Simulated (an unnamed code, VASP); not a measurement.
## One calculation of P, two programs

Contents of INCAR:

```
SYSTEM = P
PREC = Accurate
ENCUT = 520
EDIFF = 1E-6
ISMEAR = 0
SIGMA = 0.05
LREAL = .False.
LASPH = .True.
NELM = 60
ALGO = Normal
ISIF = 2
LWAVE = .False.
LCHARG = .True.
GGA = PS
LELF = .True.
LVHAR = .True.
NBANDS = 18
```

Contents of KPOINTS:

```
Automatic mesh
0
Gamma
  8 1 6
  0 0 0
```

POSCAR

```
P
1.0
    3.4157418011      0.0000000000      0.0000000000
    0.0000000000     36.2697370064      0.0000000000
    0.0000000000      0.0000000000      4.2594337445
P
4
Direct
    0.0000000000      0.9696876239      0.5826201324
    0.0000000000      0.0303123761      0.4173798676
    0.5000000000      0.0303123761      0.0826201324
    0.5000000000      0.9696876239      0.9173798676
```

Input for the unnamed code:

```yaml
crystal:
  lattice:
    - [3.4157418011, 0.0, 0.0]
    - [0.0, 36.2697370064, 0.0]
    - [0.0, 0.0, 4.2594337445]
  atoms:
    - { symbol: P, position: [0.0, 0.9696876239, 0.5826201324] }
    - { symbol: P, position: [0.0, 0.0303123761, 0.4173798676] }
    - { symbol: P, position: [0.5, 0.0303123761, 0.0826201324] }
    - { symbol: P, position: [0.5, 0.9696876239, 0.9173798676] }
basis:
  ecutwfc: 420
kpoints:
  mp_grid: { grid: [8, 1, 6] }
hamiltonian:
  xc: pbesol
scf:
  occupations: { method: gaussian, width: 0.05 }
output:
  forces: true
  stress: true
  eigenvalues: true
```

Change from the starting cell: strain +0.040 along x and y, -0.040 along z, atoms carried along.

Alike in both runs: task single point; functional PBEsol; k mesh 8 × 1 × 6; occupations gaussian, width 0.05 eV; no spin polarisation.

```csv
,VASP,unnamed code
version,VASP 6.6.1,unnamed code
potentials or method,"VASP PAW PBE potentials, release 64 (P)","scalar-relativistic, plane waves, PAW"
plane-wave cutoff (eV),520,420
valence electrons in the cell,20,20
```

VASP gave:

- gap on the k mesh at the Fermi level (eV): 0.27
- least direct gap on the mesh (eV): 0.27
- rms of the force components (eV/Å): 0.446

Question: Which values does the unnamed code return?

Answer: gap on the k mesh at the Fermi level (eV): 0.26; least direct gap on the mesh (eV): 0.26; rms of the force components (eV/Å): 0.445.

VASP's potentials were made for PBE, not for PBEsol. Atom by atom the forces differ by 0.011 eV/Å (rms over components).

Cost of the runs:

|  | unnamed code | VASP |
| --- | --- | --- |
| wall time | 3.9 s | not given |
| run on | 2 threads | 1 core |
| processor | AMD EPYC 7R43 (Zen 3) | Intel Xeon 6975P-C (Granite Rapids) |
| launch command | `dft run input.yaml --threads 2 --pin off --max-ram 5120MiB --backend cpu --events-out ev --progress --plain --runs-dir out` | `mpirun -np 1 vasp_std > vasp.out` |

Each time is that of a single run on a shared host, so it is rough. A run may also have computed things that aren't shown. The unnamed code was a development build. These times show the scale of the cost.
